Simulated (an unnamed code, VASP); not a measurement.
TiCo2 in VASP and in the unnamed code

```
CELL_PARAMETERS angstrom
0.00000 3.27632 3.14527
3.27632 0.00000 3.14527
3.27632 3.27632 0.00000
ATOMIC_POSITIONS crystal
Ti 0.50000 0.50000 0.50000
Ti 0.75000 0.75000 0.75000
Co 0.12500 0.12500 0.12500
Co 0.62500 0.12500 0.12500
Co 0.12500 0.12500 0.62500
Co 0.12500 0.62500 0.12500
```

Change from the starting cell: strain +0.000 along x and y, -0.040 along z, atoms carried along.

Alike in both runs: task single point; functional PBEsol; k mesh 12 × 12 × 12; occupations gaussian, width 0.15 eV; no spin polarisation.

|  | VASP | unnamed code |
| --- | --- | --- |
| version | VASP 6.6.1 | unnamed code |
| potentials or method | VASP PAW PBE potentials, release 64 (Ti_sv, Co) | scalar-relativistic, plane waves, PAW |
| plane-wave cutoff (eV) | 520 | 420 |
| valence electrons in the cell | 60 | 92 |

```tsv
	VASP	unnamed code	unnamed code less VASP
gap on the k mesh at the Fermi level (eV)	none	none	-
pressure (GPa)	9.7	10.6	+0.91
traceless stress, the component that is largest in VASP (GPa)	5.57	5.78	+0.208
```

VASP's potentials were made for PBE, not for PBEsol. A gap of «none» marks a metal or a gap that the smearing closes. With one functional, cell and mesh, what is left measures potentials, basis and numerics. VASP's potentials hold 60 valence electrons a cell and the unnamed code's 92, so a difference there can come from the potentials and not from the codes.

Cost of the runs:

- unnamed code: 18 s of wall time on 2 threads of an Arm Neoverse V1, started by `dft run input.yaml --threads 2 --pin off --max-ram 5120MiB --backend cpu --events-out ev --progress --plain --runs-dir out`.

Each run was timed once on a host shared with other jobs, which can slow it. A run may also have computed things that aren't shown. The unnamed code was a development build.
